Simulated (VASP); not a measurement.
## OsBrCl: relaxation of cell and atoms with PBEsol

System: OsBrCl, a slab with vacuum.

```
CELL_PARAMETERS angstrom
3.56114 0.00000 0.00000
-1.78057 3.08404 0.00000
0.00000 0.00000 30.36129
ATOMIC_POSITIONS crystal
Os 0.33333 0.66667 0.28959
Cl 0.66667 0.33333 0.35074
Br 0.66667 0.33333 0.24896
```

* Program: VASP 6.6.1
* Task: relaxation of cell and atoms
* Functional: PBEsol
* Potentials or basis: VASP PAW PBE potentials, release 64 (Os, Cl, Br)
* Cutoff: 500 eV
* k mesh: 12 × 12 × 1
* Occupations: fermi-dirac, width 0.02 eV
* Spin: no spin polarisation
* Dipole correction: yes
* Further INCAR settings: ALGO = Normal; EDIFF = 1e-07; NELMDL = -8; IBRION = 2; EDIFFG = -0.005; NSW = 80; ISIF = 3

```
Relaxed cell                          : a = 3.512 Å, b = 3.512 Å, c = 30.361 Å, α = 90.00°, β = 90.00°, γ = 120.00°
Space group after relaxing (to 0.1 Å) : P3m1 (No. 156)
Energy gained by relaxing             : 9.5 meV/atom
Ionic steps                           : 12
Largest force after relaxing          : 0.005 eV/Å
Band gap on the k mesh                : 0.32 eV (least direct gap 0.81 eV)
```

Forces on the atoms (eV/Å):
```
Os   0.000  0.000 -0.005
Cl   0.000  0.000  0.002
Br   0.000  0.000  0.003
```

Step by step:
```tsv
step	energy change (eV)	largest force (eV/Å)	pressure (GPa)	volume (Å³)
1	0.0000	0.4568	-0.70	333.45
2	-0.0020	0.7480	0.68	316.60
3	-0.0261	0.2768	-0.04	324.65
4	-0.0279	0.1134	-0.02	323.44
5	-0.0281	0.0593	-0.02	323.73
6	-0.0283	0.0307	-0.01	323.86
7	-0.0284	0.0110	0.01	323.99
8	-0.0284	0.0139	0.02	324.03
9	-0.0284	0.0254	-0.02	324.73
10	-0.0284	0.0082	-0.01	324.42
11	-0.0284	0.0054	0.00	324.37
12	-0.0284	0.0049	0.00	324.36
```

Final structure:
```
Os Cl Br
1.0
     3.51229    0.00000    0.00000
    -1.75615    3.04174    0.00000
     0.00000    0.00000   30.36129
Os Cl Br
1 1 1
Direct
  0.33333 0.66667 0.28985
  0.66667 0.33333 0.35005
  0.66667 0.33333 0.24940
```

Levels at points of the mesh, in eV from the valence-band top:
```
           k point  band 8  band 9  band 10  band 11  band 12  band 13  band 14  band 15
(0.00, 0.00, 0.00)   -3.35   -1.23    -0.89    -0.89     0.81     0.81     1.35     2.86
(0.50, 0.00, 0.00)   -3.46   -2.36    -0.62    -0.61     0.32     1.08     2.89     5.11
```

Wall time 9.4 min on 1 thread of Intel(R) Xeon(R) 6975P-C (Granite Rapids), on a shared host, peak memory 0.54 GiB.

Caveat: the relaxation moved the vacuum too, so the length across it says nothing of the material; the PAW data sets were made with another functional, which shifts forces and pressure a little; spin-orbit coupling is left out, which moves the levels of the heavy elements.
